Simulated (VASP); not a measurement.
# NaF (P6_3/mmc) in VASP: further runs, part 2 of 2

VASP 6.6.1. Earlier steps stand in the parts before.

## (3) G0W0 quasiparticle levels, r2SCAN

Contents of POSCAR:

```
NaF
1.0
    3.1775543043      0.0000000000      0.0000000000
   -1.5887771521      2.7518427494      0.0000000000
    0.0000000000      0.0000000000      5.5676310051
Na F
2 2
Direct
    0.0000000000      0.0000000000      0.0000000000
    0.0000000000      0.0000000000      0.5000000000
    0.3333333333      0.6666666667      0.2500000000
    0.6666666667      0.3333333333      0.7500000000
```

Contents of INCAR.step1:

```
SYSTEM = NaF
PREC     = Accurate       ! precision mode
ENCUT    = 500            ! plane-wave cutoff, eV
EDIFF    = 1E-8           ! SCF threshold, eV
ISMEAR   = 0              ! smearing method
SIGMA    = 0.01           ! smearing width, eV
LREAL    = .False.        ! projectors in reciprocal space
LASPH    = .True.         ! aspherical terms in the spheres
NELM     = 100            ! most SCF steps
ALGO     = Normal         ! electronic algorithm
LWAVE    = .True.         ! write WAVECAR
LCHARG   = .False.        ! write CHGCAR
METAGGA  = R2SCAN         ! meta-GGA
LMIXTAU  = .True.
```

Contents of INCAR.step2:

```
SYSTEM = NaF
PREC     = Accurate       ! precision mode
ENCUT    = 500            ! plane-wave cutoff, eV
EDIFF    = 1E-8           ! SCF threshold, eV
ISMEAR   = 0              ! smearing method
SIGMA    = 0.01           ! smearing width, eV
LREAL    = .False.        ! projectors in reciprocal space
LASPH    = .True.         ! aspherical terms in the spheres
NELM     = 1              ! most SCF steps
ALGO     = Exact          ! electronic algorithm
LWAVE    = .True.         ! write WAVECAR
LCHARG   = .False.        ! write CHGCAR
METAGGA  = R2SCAN         ! meta-GGA
LMIXTAU  = .True.       
NBANDS   = 80             ! bands
LOPTICS  = .True.         ! frequency-dependent dielectric function
ISTART   = 1
```

Contents of INCAR.step3:

```
SYSTEM = NaF
PREC     = Accurate       ! precision mode
ENCUT    = 500            ! plane-wave cutoff, eV
EDIFF    = 1E-8           ! SCF threshold, eV
ISMEAR   = 0              ! smearing method
SIGMA    = 0.01           ! smearing width, eV
LREAL    = .False.        ! projectors in reciprocal space
LASPH    = .True.         ! aspherical terms in the spheres
ALGO     = EVGW0          ! electronic algorithm
LWAVE    = .False.        ! write WAVECAR
LCHARG   = .False.        ! write CHGCAR
METAGGA  = R2SCAN         ! meta-GGA
LMIXTAU  = .True.       
NELMGW   = 1            
NBANDS   = 80             ! bands
ENCUTGW  = 150.0          ! cutoff of the response function
NOMEGA   = 96             ! frequency points
PRECFOCK = Fast         
ISTART   = 1            
NBANDSGW = 24           
OMEGAMAX = 20
```

Contents of KPOINTS:

```
Automatic mesh
0
Gamma
  6 6 2
  0 0 0
```

Potentials or basis: VASP PAW PBE potentials, release 64 (Na_sv_GW, F_GW).

Launch:

```bash
> cat potpaw_PBE.64/Na_sv_GW/POTCAR potpaw_PBE.64/F_GW/POTCAR > POTCAR
> cp INCAR.step1 INCAR
> mpirun -np 1 vasp_std > vasp.out
> cp INCAR.step2 INCAR
> mpirun -np 1 vasp_std > vasp.out
> cp INCAR.step3 INCAR
> mpirun -np 1 vasp_std > vasp.out
```

OUTCAR:

```text
SYSTEM = NaF
   PREC = Accurate
   ENCUT = 500
   EDIFF = 1E-8
   ISMEAR = 0
   LREAL = .False.
   LASPH = .True.
   METAGGA = R2SCAN
   NELMGW = 1
   ENCUTGW = 150.0
   PRECFOCK = Fast
   ISTART = 1

 ion  position               nearest neighbor table
   1  0.000  0.000  0.000-   3 2.30   4 2.30   3 2.30   4 2.30   4 2.30   3 2.30   2 2.78   2 2.78

   2  0.000  0.000  0.500-   3 2.30   4 2.30   3 2.30   4 2.30   4 2.30   3 2.30   1 2.78   1 2.78

   3  0.333  0.667  0.250-   1 2.30   2 2.30   1 2.30   2 2.30   1 2.30   2 2.30
   4  0.667  0.333  0.750-   1 2.30   2 2.30   1 2.30   2 2.30   1 2.30   2 2.30

  LATTYP: Found a hexagonal cell.
 ALAT       =     3.1775543043
[... 166 lines left out ...]
   LEPSILON=     F    determine dielectric tensor
   LRPA    =     F    only Hartree local field effects (RPA)
   LRPAFORCE           =     F    calculate RPA forces
   ENCUTGW             = 150.0    cutoff for response function in eV
   ENCUTGWSOFT         = 120.0    soft cutoff for Coulomb kernel in GW response function in eV
   ENCUTLF             =  -1.0    cutoff for local field effects
   NELMGW              =     1    number of iterations in solving QP/BSE equation
   NELMHF              =     1    number of iterations in the inner HF iteration
   NKREDLFX            =     1    NKREDLFY  =   1   NKREDLFZ  =   1
 non-spin polarized calculation
 Gauss-broadening in eV      SIGMA  =   0.01
  energy-cutoff  :      500.00
  volume of cell :       48.68
 maximum number of plane-waves:      1263
 NGX is ok and might be reduce to    24
  NGX = 14; NGY = 14; NGZ = 24
   NGX = 11   NGY = 11   NGZ = 21
 maximum number of plane-waves:       216
 NGX is ok and might be reduce to    14

 QP shifts <psi_nk| G(iteration)W_0 |psi_nk>: iteration 1
 for sc-GW calculations column KS-energies equals QP-energies in previous step
 and V_xc(KS)=  KS-energies - (<T + V_ion + V_H > + <T+V_H+V_ion>^1  + <V_x>^1)

 k-point   1 :       0.0000    0.0000    0.0000
  band No.  KS-energies  QP-energies   sigma(KS)   V_xc(KS)     V^pw_x(r,r')   Z            occupation Imag(sigma)

      1     -51.5203     -59.9691     -42.4082     -32.1628     -49.2713       0.8246       2.0000       0.2342
      2     -51.4943     -59.9552     -42.4511     -32.2041     -49.3135       0.8257       2.0000       0.2294
      3     -23.1911     -26.8901     -30.9303     -25.8382     -37.9784       0.7264       2.0000       0.4871
      4     -22.6795     -25.8304     -28.9337     -24.7027     -36.9232       0.7447       2.0000       0.8528
      5     -21.9195     -27.5287     -36.2771     -29.7804     -41.5386       0.8634       2.0000       0.0550
      6     -21.9195     -27.5287     -36.2771     -29.7804     -41.5386       0.8634       2.0000       0.0550
[... 380 lines left out ...]
     23      19.0953      21.0272      -6.2768      -8.4707      -3.2973       0.8806       0.0000      -0.0725
     24      19.0953      21.0272      -6.2768      -8.4707      -3.2973       0.8806       0.0000      -0.0725
```

OUTCAR.step1:

```text
SYSTEM = NaF
   PREC = Accurate
   ENCUT = 500
   EDIFF = 1E-8
   ISMEAR = 0
   LREAL = .False.
   LASPH = .True.
   NELM = 100
[... 541 lines left out ...]
      0.00000      0.00000      2.78382         0.000000      0.000000      0.000000
     -0.00000      1.83456      1.39191        -0.000000     -0.000000      0.000000
      1.58878      0.91728      4.17572         0.000000      0.000000     -0.000000
 -----------------------------------------------------------------------------------
    total drift:                               -0.000000      0.000000      0.000000

  FREE ENERGIE OF THE ION-ELECTRON SYSTEM (eV)
  ---------------------------------------------------
  free  energy   TOTEN  =       -29.2899464643 eV

  energy  without entropy=      -29.2899464643  energy(sigma->0) =      -29.28994646
```

OUTCAR.step2:

```text
SYSTEM = NaF
   PREC = Accurate
   ENCUT = 500
   EDIFF = 1E-8
[... 991 lines left out ...]
  --------------------------------------------------------------------------------------------------------------
     0.00000     1.79760     1.79760     1.82070     0.00000     0.00000     0.00000
     1.45206     1.80600     1.80600     1.82962     0.00000     0.00000     0.00000
     2.90413     1.83368     1.83368     1.85899     0.00000     0.00000     0.00000
     4.35619     1.88960     1.88960     1.91835     0.00000     0.00000     0.00000
     5.80826     2.00847     2.00847     2.04290     0.00000     0.00000     0.00000
     7.26032     2.06062     2.06062     2.02243     0.00000     0.00000     0.00000
[... 92 lines left out ...]
   142.30227     0.96674     0.96674     0.96654    -0.00000    -0.00000     0.00000
   143.75433     0.96755     0.96755     0.96737    -0.00000    -0.00000     0.00000
```

It took 11 min on 1 thread of Intel Xeon Platinum 8488C (Sapphire Rapids), shared host; peak memory 0.68 GiB.

Results:

```yaml
Quasiparticle_gap: 10.91 eV
Least_direct_quasiparticle_gap: 10.91 eV
Band_gap_of_the_starting_levels_on_the_mesh: 6.96 eV
Least_direct_gap_of_the_starting_levels_on_the_mesh: 6.96 eV
```

Caveat: the k points lie up to 0.56 Å⁻¹ apart; bands, screening cutoff and mesh are small and nothing is extrapolated, so the quasiparticle values aren't converged.
